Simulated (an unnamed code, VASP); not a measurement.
**Pt in VASP and in the unnamed code**

```
CELL_PARAMETERS angstrom
2.70829 0.00000 0.00000
-1.35415 2.34545 0.00000
0.00000 0.00000 9.35302
ATOMIC_POSITIONS crystal
Pt 0.59650 0.28899 0.37500
Pt 0.59650 0.28899 0.87500
Pt 0.40350 0.71101 0.12500
Pt 0.40350 0.71101 0.62500
```

Change from the starting cell: mode 1 frozen in at -0.130 Å and mode 2 at -0.104 Å (largest displacements).

Alike in both runs: task single point; functional LDA; k mesh 18 × 18 × 6; occupations gaussian, width 0.15 eV; no spin polarisation.

```csv
,VASP,unnamed code
version,VASP 6.6.1,unnamed code
potentials or method,"VASP PAW LDA potentials, release 64 (Pt), cutoff 520 eV","scalar-relativistic, plane waves, PAW"
valence electrons in the cell,40,72
```

|  | VASP | unnamed code | unnamed code less VASP |
| --- | --- | --- | --- |
| gap on the k mesh at the Fermi level (eV) | none | none | - |
| pressure (GPa) | 1.4 | 0.6 | -0.79 |
| traceless stress, the component that is largest in VASP (GPa) | 0.63 | 0.86 | +0.235 |
| rms of the force components (eV/Å) | 0.122 | 0.127 | +0.0045 |

LDA's correlation is that of Perdew and Zunger in VASP and of Perdew and Wang (1992) in the unnamed code. Atom by atom the forces differ by 0.006 eV/Å (rms over components). A gap of «none» marks a metal or a gap that the smearing closes. VASP's potentials hold 40 valence electrons a cell and the unnamed code's 72, so a difference there can come from the potentials and not from the codes.

Neither program's run includes spin-orbit coupling.

Cost of the runs:

- unnamed code: 26 s of wall time on 4 threads of an Arm Neoverse V1, started by `dft run input.yaml --threads 4 --pin off --max-ram 8192MiB --backend cpu --events-out ev --progress --plain --runs-dir out`.

Each time is that of a single run on a host shared with other jobs, which can slow it. A run may also have computed things that aren't shown. The unnamed code was a development build. These times show the scale of the cost.
